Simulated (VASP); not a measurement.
# Cu3N (Pm-3m) in VASP: notebook, part 2 of 2

VASP 6.6.1. The steps go on from the part before.

## 4. Single point, PBE

This run uses another cell than the first one, of 14.01 Å³/atom, 1.090 times its volume.

The input, INCAR:

```
PREC     = Accurate       # precision mode
ENCUT    = 600            # plane-wave cutoff, eV
EDIFF    = 1E-6           # SCF threshold, eV
ISMEAR   = -1             # smearing method
SIGMA    = 0.1            # smearing width, eV
LREAL    = False          # projectors in reciprocal space
LASPH    = True           # aspherical terms in the spheres
NELM     = 120            # most SCF steps
ALGO     = Normal         # electronic algorithm
ISIF     = 2              # what is computed and relaxed
LWAVE    = False          # write WAVECAR
LCHARG   = True           # write CHGCAR
GGA      = PE             # functional
LELF     = True           # ELF
LVHAR    = True         
NBANDS   = 27             # bands
GGA_COMPAT= False
```

The input, KPOINTS:

```
Automatic mesh
0
Gamma
  8 8 8
```

The input, POSCAR:

```
Cu3N
1.0
    3.8268329769      0.0000000000      0.0000000000
    0.0000000000      3.8268329769      0.0000000000
    0.0000000000      0.0000000000      3.8268329769
Cu N
3 1
Direct
    0.5000000000      0.0000000000      0.0000000000
    0.0000000000      0.5000000000      0.0000000000
    0.0000000000      0.0000000000      0.5000000000
    0.0000000000      0.0000000000      0.0000000000
```

Potentials or basis: VASP PAW PBE potentials, release 64 (Cu, N).

Launch:

```console
$ cat potpaw_PBE.64/Cu/POTCAR potpaw_PBE.64/N/POTCAR > POTCAR
$ mpirun -np 1 vasp_std > vasp.out
```

OUTCAR:

```text
PREC = Accurate
   ENCUT = 600
   EDIFF = 1E-6
   ISMEAR = -1
   LREAL = False
   LASPH = True
   NELM = 120
   ISIF = 2
   GGA = PE

 ion  position               nearest neighbor table
   1  0.500  0.000  0.000-   4 1.91   4 1.91   2 2.71   3 2.71   2 2.71   2 2.71   3 2.71   3 2.71
                             3 2.71   2 2.71
   2  0.000  0.500  0.000-   4 1.91   4 1.91   1 2.71   3 2.71   1 2.71   3 2.71   3 2.71   3 2.71
                             1 2.71   1 2.71
   3  0.000  0.000  0.500-   4 1.91   4 1.91   1 2.71   1 2.71   2 2.71   2 2.71   2 2.71   2 2.71
[... 917 lines left out ...]
 [... further k-points ...]
[... 5 lines left out ...]
  --------------------------------------------------------------------------------------
  -------------------------------------------------------------------------------------
  Total        0.2784428      0.2784428      0.2784428      0.0000000     -0.0000000      0.0000000
  in kB        7.9602740      7.9602740      7.9602740      0.0000000     -0.0000000      0.0000000
  external PRESSURE =       7.9602740 kB  Pullay stress =       0.0000000 kB

 VOLUME and BASIS-vectors are now :
 -----------------------------------------------------------------------------
  energy-cutoff  :      600.00
  volume of cell :       56.04
      direct lattice vectors                 reciprocal lattice vectors
     3.826832977  0.000000000  0.000000000     0.261312685  0.000000000  0.000000000
     0.000000000  3.826832977  0.000000000     0.000000000  0.261312685  0.000000000
     0.000000000  0.000000000  3.826832977     0.000000000  0.000000000  0.261312685

 POSITION                                       TOTAL-FORCE (eV/Angst)
 -----------------------------------------------------------------------------------
      1.91342      0.00000      0.00000         0.000000      0.000000      0.000000
      0.00000      1.91342      0.00000         0.000000      0.000000      0.000000
      0.00000      0.00000      1.91342         0.000000      0.000000      0.000000
      0.00000      0.00000      0.00000         0.000000      0.000000      0.000000
 -----------------------------------------------------------------------------------
    total drift:                                0.000000      0.000000     -0.000000

  FREE ENERGIE OF THE ION-ELECTRON SYSTEM (eV)
  ---------------------------------------------------
  free  energy   TOTEN  =       -18.3924021663 eV

  energy  without entropy=      -18.3864125963  energy(sigma->0) =      -18.38940738
```

Wall time 52 s (1 thread of Intel Xeon Platinum 8259CL at 2.50GHz (Skylake/Cascade Lake), shared host); peak memory 0.2 GiB.

What came out:

```yaml
Free_energy: -18.3924 eV
Pressure: 0.8 GPa
Band_gap_on_the_k_mesh: 0.25 eV, indirect (least direct gap 0.78 eV)
```

Levels at points of the mesh, in eV from the valence-band top:
```csv
k point,band 16,band 17,band 18,band 19,band 20,band 21,band 22,band 23
"(0.00, 0.00, 0.00)",-1.79,-1.79,-1.79,-1.75,0.97,5.25,5.25,6.60
"(0.50, 0.00, 0.00)",-2.14,-1.79,-1.38,-1.38,1.55,3.33,6.72,7.20
"(0.50, 0.50, 0.00)",-2.10,-1.05,-1.05,-0.67,0.25,3.53,4.81,4.81
"(0.50, 0.50, 0.50)",-1.83,0.00,0.00,0.00,0.87,0.87,0.87,6.15
```

## 5. Single point, r2SCAN

This run uses another cell than the first one, of 13.56 Å³/atom, 1.055 times its volume.

The input, POSCAR:

```
Cu3N
1.0
    3.7854712434      0.0000000000      0.0000000000
    0.0000000000      3.7854712434      0.0000000000
    0.0000000000      0.0000000000      3.7854712434
Cu N
3 1
Direct
    0.5000000000      0.0000000000      0.0000000000
    0.0000000000      0.5000000000      0.0000000000
    0.0000000000      0.0000000000      0.5000000000
    0.0000000000      0.0000000000      0.0000000000
```

The input, INCAR.step1:

```
ALGO = Normal ; EDIFF = 1E-5
ENCUT = 660 ; GGA = PE
GGA_COMPAT = False ; ISMEAR = -1
LASPH = True ; LCHARG = False
LREAL = False ; LWAVE = True
NBANDS = 27 ; NELM = 120
PREC = Accurate ; SIGMA = 0.1
```

The input, INCAR.step2:

```
ALGO = Normal ; EDIFF = 1E-6
ENCUT = 660 ; GGA_COMPAT = False
ISIF = 2 ; ISMEAR = -1
ISTART = 1 ; LASPH = True
LCHARG = False ; LMIXTAU = True
LREAL = False ; LWAVE = False
METAGGA = R2SCAN ; NBANDS = 27
NELM = 120 ; PREC = Accurate
SIGMA = 0.1
```

The input, KPOINTS:

```
k-points
0
Gamma
  8 8 8
```

Launch:

```console
$ cat potpaw_PBE.64/Cu/POTCAR potpaw_PBE.64/N/POTCAR > POTCAR
$ cp INCAR.step1 INCAR
$ mpirun -np 1 vasp_std > vasp.out
$ cp INCAR.step2 INCAR
$ mpirun -np 1 vasp_std > vasp.out
```

Wall time 3 min (1 thread of Intel Xeon Platinum 8259CL at 2.50GHz (Skylake/Cascade Lake), shared host); peak memory 0.22 GiB.

It converged, with:

- Free energy: -40.7175 eV
- Pressure: 0.9 GPa
- Band gap on the k mesh: 0.25 eV, indirect (least direct gap 0.83 eV)

Levels at points of the mesh, in eV from the valence-band top:
```tsv
k point	band 16	band 17	band 18	band 19	band 20	band 21	band 22	band 23
(0.00, 0.00, 0.00)	-1.99	-1.99	-1.99	-1.92	1.21	5.74	5.74	7.04
(0.50, 0.00, 0.00)	-2.32	-1.99	-1.52	-1.52	1.86	3.57	7.41	7.61
(0.50, 0.50, 0.00)	-2.30	-1.15	-1.15	-0.75	0.25	4.04	5.20	5.20
(0.50, 0.50, 0.50)	-2.02	0.00	0.00	0.00	0.93	0.93	0.93	6.35
```

Caveat: the PAW data sets were made with another functional, which shifts forces and pressure a little. A k mesh can miss the band edges.

## 6. The runs side by side

| level | potentials or basis | cell | cutoff (eV) | gap on the mesh (eV) | pressure (GPa) |
| --- | --- | --- | --- | --- | --- |
| LDA | VASP PAW LDA potentials, release 64 (Cu, N) | a = 3.719 Å, 4 atoms | 600 | none | 1.2 |
| PBEsol | VASP PAW PBE potentials, release 64 (Cu, N) | a = 3.764 Å, 4 atoms | 600 | - | 0.7 |
| PBE | VASP PAW PBE potentials, release 64 (Cu, N) | a = 3.827 Å, 4 atoms | 600 | 0.25 | 0.8 |
| r2SCAN | VASP PAW PBE potentials, release 64 (Cu, N) | a = 3.785 Å, 4 atoms | 660 | 0.25 | 0.9 |

Alike in all rows: task single point; no spin polarisation; k mesh 8 × 8 × 8; smearing fermi-dirac 0.1 eV.

Caveats: the PAW data sets were made with another functional, which shifts forces and pressure a little (some runs).

Absolute energies hang on the potentials; compare differences alone.
